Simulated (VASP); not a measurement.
# WC (P-6m2) in VASP: single point with PBE

Aim: the single point of WC with PBE.

Everything below comes from runs of VASP 6.6.1. Logs are shortened: lines on timing, memory, paths and dates and some standing lists are left out, and cuts for length are marked.

### 1 The cell of the first run

It takes space group P-6m2 (No. 187, hexagonal). Conventional cell: a = 2.964 Å, b = 2.964 Å, c = 2.892 Å, α = 90.00°, β = 90.00°, γ = 120.00°. Within 3.0 Å of W (site symmetry -6m2) lie 6 C at 2.24 Å and 8 W at 2.89 to 2.96 Å. C (site symmetry -6m2) has 6 W at 2.24 Å and 8 C at 2.89 to 2.96 Å within 3.0 Å.

### 2 Single point, PBE

Contents of INCAR:

```
PREC = Accurate
ENCUT = 600
EDIFF = 1E-6
ISMEAR = -1
SIGMA = 0.02
LREAL = F
LASPH = T
NELM = 120
ALGO = Normal
ISIF = 2
LWAVE = F
LCHARG = T
GGA = PE
LELF = T
LVHAR = T
NBANDS = 16
GGA_COMPAT = F
```

Contents of KPOINTS:

```
Automatic mesh
0
Gamma
  13 13 12
```

Contents of POSCAR:

```
WC
1.0
    2.9635046684      0.0000000000      0.0000000000
   -1.4817523342      2.5664704942      0.0000000000
    0.0000000000      0.0000000000      2.8922337321
W C
1 1
Direct
    0.0000000000      0.0000000000      0.0000000000
    0.6666666667      0.3333333333      0.5000000000
```

Potentials or basis: VASP PAW PBE potentials, release 64 (W_sv, C).

Launch:

```sh
$ cat potpaw_PBE.64/W_sv/POTCAR potpaw_PBE.64/C/POTCAR > POTCAR
$ mpirun -np 1 vasp_std > vasp.out
```

OUTCAR:

```text
PREC = Accurate
   ENCUT = 600
   EDIFF = 1E-6
   ISMEAR = -1
   LREAL = F
   LASPH = T
   NELM = 120
   ISIF = 2
   GGA = PE

 ion  position               nearest neighbor table
   1  0.000  0.000  0.000-   2 2.24   2 2.24   2 2.24   2 2.24   2 2.24   2 2.24
   2  0.667  0.333  0.500-   1 2.24   1 2.24   1 2.24   1 2.24   1 2.24   1 2.24

  LATTYP: Found a hexagonal cell.
 ALAT       =     2.9635046684
 C/A-ratio  =     0.9759504559

  Lattice vectors:

 A1 = (   2.9635046684,   0.0000000000,   0.0000000000)
 A2 = (  -1.4817523342,   2.5664704942,   0.0000000000)
 A3 = (   0.0000000000,   0.0000000000,   2.8922337321)

Analysis of symmetry for initial positions (statically):
=====================================================================
 Subroutine PRICEL returns:
 Original cell was already a primitive cell.

 Routine SETGRP: Setting up the symmetry group for a
 hexagonal supercell.

 Subroutine GETGRP returns: Found 12 space group operations
 (whereof 12 operations were pure point group operations)
 out of a pool of 24 trial point group operations.

The static configuration has the point symmetry D_3h.

Analysis of symmetry for dynamics (positions and initial velocities):
=====================================================================
 Subroutine PRICEL returns:
 Original cell was already a primitive cell.

 Routine SETGRP: Setting up the symmetry group for a
 hexagonal supercell.

 Subroutine GETGRP returns: Found 12 space group operations
 (whereof 12 operations were pure point group operations)
 out of a pool of 24 trial point group operations.

The dynamic configuration has the point symmetry D_3h.

 Subroutine INISYM returns: Found 12 space group operations
 (whereof 12 operations are pure point group operations),
 and found     1 'primitive' translations

----------------------------------------------------------------------------------------

                                     Primitive cell

  volume of cell :      21.9976

  direct lattice vectors                    reciprocal lattice vectors
     2.963504668  0.000000000  0.000000000     0.337438308  0.194820085  0.000000000
    -1.481752334  2.566470494  0.000000000     0.000000000  0.389640170  0.000000000
     0.000000000  0.000000000  2.892233732     0.000000000  0.000000000  0.345753522

  length of vectors
     2.963504668  2.963504813  2.892233732     0.389640189  0.389640170  0.345753522

  position of ions in fractional coordinates (direct lattice)
     0.000000000  0.000000000  0.000000000
     0.666666667  0.333333333  0.500000000

  ion indices of the primitive-cell ions
   primitive index   ion index
                 1           1
                 2           2

----------------------------------------------------------------------------------------

 KPOINTS: Automatic mesh

Automatic generation of k-mesh.
 Grid dimensions read from file:
 generate k-points for:   13   13   12

 Generating k-lattice:

  Cartesian coordinates                     Fractional coordinates (reciprocal lattice)
     0.025956793  0.014986160  0.000000000     0.076923077  0.000000000  0.000000000
     0.000000000  0.029972321  0.000000000     0.000000000  0.076923077  0.000000000
     0.000000000  0.000000000  0.028812794     0.000000000  0.000000000  0.083333333

  Length of vectors
     0.029972322  0.029972321  0.028812794

  Shift w.r.t. Gamma in fractional coordinates (k-lattice)
     0.000000000  0.000000000  0.000000000

 Subroutine IBZKPT returns following result:
 ===========================================

 Found    147 irreducible k-points:

 Following reciprocal coordinates:
            Coordinates               Weight
  0.000000  0.000000  0.000000      1.000000
  0.076923  0.000000  0.000000      6.000000
  0.153846  0.000000  0.000000      6.000000
  0.230769  0.000000  0.000000      6.000000
  0.307692  0.000000  0.000000      6.000000
  0.384615  0.000000  0.000000      6.000000
[... 16 lines left out ...]
  0.076923  0.000000  0.083333     12.000000
  0.153846  0.000000  0.083333     12.000000
 [... further k-points ...]
   k-points           NKPTS =    147   k-points in BZ     NKDIM =    147   number of bands    NBANDS=     16
   number of dos      NEDOS =    301   number of ions     NIONS =      2
   total plane-waves  NPLWV =  13824
   dimension x,y,z NGX =    24 NGY =   24 NGZ =   24
   dimension x,y,z NGXF=    48 NGYF=   48 NGZF=   48
   ions per type =               1   1
   NGX,Y,Z   is equivalent  to a cutoff of  13.46, 13.46, 13.80 a.u.
   NGXF,Y,Z  is equivalent  to a cutoff of  26.93, 26.93, 27.59 a.u.
 SYSTEM =  unknown system
   PREC   = accura    normal or accurate (medium, high low for compatibility)
   ISTART =      0    job   : 0-new  1-cont  2-samecut
   ICHARG =      2    charge: 1-file 2-atom 10-const
   ISPIN  =      1    spin polarized calculation?
   LNONCOLLINEAR =      F non collinear calculations
   LSORBIT =      F    spin-orbit coupling
   LASPH  =      T    aspherical Exc in radial PAW
   ENCUT  =  600.0 eV  44.10 Ry    6.64 a.u.   5.92  5.92  5.78*2*pi/ulx,y,z
   NELM   =    120;   NELMIN=  2; NELMDL= -5     # of ELM steps
   EDIFF  = 0.1E-05   stopping-criterion for ELM
   LREAL  =      F    real-space projection
   EDIFFG = 0.1E-04   stopping-criterion for IOM
   NSW    =      0    number of steps for IOM
   IBRION =     -1    ionic relax: 0-MD 1-quasi-New 2-CG
   NFREE  =      0    steps in history (QN), initial steepest desc. (CG)
   ISIF   =      2    stress and relaxation
   ISYM   =      2    0-nonsym 1-usesym 2-fastsym
   POTIM  = 0.5000    time-step for ionic-motion
   TEBEG  =    0.0;   TEEND  =   0.0 temperature during run
   PSTRESS=    0.0 pullay stress
   NELECT =      18.0000    total number of electrons
   NUPDOWN=      -1.0000    fix difference up-down
   EMIN   =  10.00;   EMAX   =-10.00  energy-range for DOS
   EFERMI =   0.00;   METHOD = LEGACY
   ISMEAR =    -1;   SIGMA  =   0.02  broadening in eV -4-tet -1-fermi 0-gaus
   EFERMI_NEDOS =   21; number of points for ismear=-14 and -15
   IALGO  =     38    algorithm
   IMIX   =      4    mixing-type and parameters
     AMIX     =   0.40;   BMIX     =  1.00
     AMIX_MAG =   1.60;   BMIX_MAG =  1.00
  volume/ion in A,a.u.               =      11.00        74.22
  Fermi-wavevector in a.u.,A,eV,Ry     =   1.531231  2.893606 31.901129  2.344667
  Thomas-Fermi vector in A             =   2.638604
   LORBIT       =      0    0 simple, 1 ext, 2 COOP (PROOUT), +10 PAW based schemes
   GGA     = PE    functional components
   LHFCALC =     F    Hartree Fock is set to
   AEXX    =    0.0000 exact exchange contribution
   IVDW    =     0    specifies the selected vdW correction
   LEPSILON=     F    determine dielectric tensor
   LRPA    =     F    only Hartree local field effects (RPA)
 non-spin polarized calculation
  energy-cutoff  :      600.00
  volume of cell :       22.00
 maximum number of plane-waves:       748
 NGX is ok and might be reduce to    24

 number of electron      18.0000001 magnetization

 Free energy of the ion-electron system (eV)
  ---------------------------------------------------
  ext. energy  EPLUGINS =         0.00000000
  ---------------------------------------------------
  free energy    TOTEN  =       -22.40798645 eV

  energy without entropy =      -22.40732537  energy(sigma->0) =      -22.40765591

 E-fermi :  10.2499     XC(G=0): -13.4781

 val. band max:       10.2482290201   @ k =   0.4615   0.0769   0.5000
 cond. band min:      10.2883293790   @ k =   0.0769   0.0769   0.5000
 fundamental gap:      0.0401003589
 Fermi energy:        10.2498755373

 k-point     1 :       0.0000    0.0000    0.0000
  band No.  band energies     occupation
      1     -63.8718      2.00000
      2     -27.8486      2.00000
      3     -27.7680      2.00000
      4     -27.7680      2.00000
      5      -3.7412      2.00000
      6       6.2698      2.00000
[... 8 lines left out ...]
     15      24.0629      0.00000
     16      26.4757      0.00000

 k-point     2 :       0.0769    0.0000    0.0000
  band No.  band energies     occupation
      1     -63.8692      2.00000
      2     -27.8435      2.00000
      3     -27.8074      2.00000
      4     -27.7770      2.00000
      5      -3.5974      2.00000
      6       6.3096      2.00000
[... 8 lines left out ...]
     15      23.8009      0.00000
     16      26.7812      0.00000

 k-point     3 :       0.1538    0.0000    0.0000
  band No.  band energies     occupation
      1     -63.8622      2.00000
      2     -27.9154      2.00000
      3     -27.8296      2.00000
      4     -27.8020      2.00000
      5      -3.1860      2.00000
      6       5.9941      2.00000
[... 8 lines left out ...]
     15      23.5276      0.00000
     16      27.6315      0.00000

 k-point     4 :       0.2308    0.0000    0.0000
  band No.  band energies     occupation
      1     -63.8524      2.00000
      2     -28.0647      2.00000
      3     -27.8369      2.00000
      4     -27.8099      2.00000
      5      -2.5650      2.00000
      6       5.2516      2.00000
[... 8 lines left out ...]
     15      23.7241      0.00000
     16      28.0040      0.00000
[... 324 lines left out ...]
 k-point    22 :       0.0000    0.0000    0.0833
  band No.  band energies     occupation
      1     -63.8697      2.00000
      2     -27.8905      2.00000
      3     -27.7644      2.00000
      4     -27.7644      2.00000
      5      -3.5847      2.00000
      6       6.1640      2.00000
[... 8 lines left out ...]
     15      24.4346      0.00000
     16      26.5317      0.00000

 k-point    23 :       0.0769    0.0000    0.0833
  band No.  band energies     occupation
      1     -63.8671      2.00000
      2     -27.8855      2.00000
      3     -27.8036      2.00000
      4     -27.7734      2.00000
      5      -3.4443      2.00000
      6       6.2341      2.00000
[... 8 lines left out ...]
     15      23.9945      0.00000
     16      26.8006      0.00000

 k-point    24 :       0.1538    0.0000    0.0833
  band No.  band energies     occupation
      1     -63.8602      2.00000
      2     -27.9120      2.00000
      3     -27.8701      2.00000
      4     -27.7982      2.00000
      5      -3.0436      2.00000
      6       6.0571      2.00000
[... 8 lines left out ...]
     15      23.4801      0.00000
     16      27.5646      0.00000

 [... further k-points ...]

------------------------ aborting loop because EDIFF is reached ----------------------------------------

  FORCE on cell =-STRESS in cart. coord.  units (eV):
  Direction    XX          YY          ZZ          XY          YZ          ZX
  --------------------------------------------------------------------------------------
  -------------------------------------------------------------------------------------
  Total       -1.8648340     -1.8648342     -2.3508567      0.0000000     -0.0000000      0.0000000
  in kB     -135.8236737   -135.8236914   -171.2227450      0.0000000     -0.0000000      0.0000000
  external PRESSURE =    -147.6233700 kB  Pullay stress =       0.0000000 kB

 VOLUME and BASIS-vectors are now :
 -----------------------------------------------------------------------------
  energy-cutoff  :      600.00
  volume of cell :       22.00
      direct lattice vectors                 reciprocal lattice vectors
     2.963504668  0.000000000  0.000000000     0.337438308  0.194820085  0.000000000
    -1.481752334  2.566470494  0.000000000     0.000000000  0.389640170  0.000000000
     0.000000000  0.000000000  2.892233732     0.000000000  0.000000000  0.345753522

 POSITION                                       TOTAL-FORCE (eV/Angst)
 -----------------------------------------------------------------------------------
      0.00000      0.00000      0.00000         0.000000     -0.000000      0.000000
      1.48175      0.85549      1.44612        -0.000000      0.000000      0.000000
 -----------------------------------------------------------------------------------
    total drift:                               -0.000000      0.000001      0.000000

  FREE ENERGIE OF THE ION-ELECTRON SYSTEM (eV)
  ---------------------------------------------------
  free  energy   TOTEN  =       -22.4079864548 eV

  energy  without entropy=      -22.4073253730  energy(sigma->0) =      -22.40765591
```

Wall time 24 s (1 thread of Intel Xeon 8481C, shared host); peak memory 0.19 GiB.

What came out:

* Free energy: -22.4080 eV
* Pressure: -14.8 GPa
* Band gap on the k mesh: zero (bands 9 and 10 overlap by 1.19 eV)

Stress tensor (GPa, compression positive):
```
-13.58   0.00   0.00
  0.00 -13.58   0.00
  0.00   0.00 -17.12
```

Caveat: the cell stands under tension; spin-orbit coupling is left out, which moves the levels of the heavy elements.

The gap in the log of VASP goes by the Fermi energy; the results here count the filled bands.